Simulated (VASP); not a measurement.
Wanted: the native input for a VASP 6.6.1 run.

```yaml
Task: single point
Functional: PBE
Potentials_or_basis: VASP PAW PBE potentials, release 64 (Cd, Se)
Cutoff: 500 eV
k_mesh: 6 × 6 × 4
Occupations: gaussian, width 0.01 eV
Spin: no spin polarisation
Dipole_correction: no
Further_INCAR_settings: ALGO = Normal; EDIFF = 1e-06; NBANDS = 26
```

The structure of CdSe lies in POSCAR:

```
CdSe
1.0
    4.3705043343      0.0000000000      0.0000000000
   -2.1852521672      3.7849685571      0.0000000000
    0.0000000000      0.0000000000      7.1351024248
Cd Se
2 2
Direct
    0.3333333333      0.6666666667      0.0000000000
    0.6666666667      0.3333333333      0.5000000000
    0.3333333333      0.6666666667      0.3850000000
    0.6666666667      0.3333333333      0.8850000000
```

One way to write it, as run:

INCAR

```
ALGO     = Normal         # electronic algorithm
EDIFF    = 1E-6           # SCF threshold, eV
ENCUT    = 500            # plane-wave cutoff, eV
GGA      = PE             # functional
GGA_COMPAT= F            
ISIF     = 2              # what is computed and relaxed
ISMEAR   = 0              # smearing method
LASPH    = T              # aspherical terms in the spheres
LCHARG   = F              # write CHGCAR
LREAL    = F              # projectors in reciprocal space
LWAVE    = F              # write WAVECAR
NBANDS   = 26             # bands
NELM     = 120            # most SCF steps
PREC     = Accurate       # precision mode
SIGMA    = 0.01           # smearing width, eV
```

KPOINTS

```
k-points
0
Gamma
  6 6 4
```

Potentials or basis: VASP PAW PBE potentials, release 64 (Cd, Se).

Run with:

```bash
$ cat potpaw_PBE.64/Cd/POTCAR potpaw_PBE.64/Se/POTCAR > POTCAR
$ mpirun -np 1 vasp_std > vasp.out
```

Results of the run:

- Pressure: 0.7 GPa
- Largest force: 0.244 eV/Å
- Band gap on the k mesh: 0.59 eV

Caveat: semilocal functionals underestimate gaps, and a narrow one can read as zero.

Run time: 52 s on 1 thread of Intel Xeon 8481C, with other jobs on the host, peak memory 0.24 GiB.
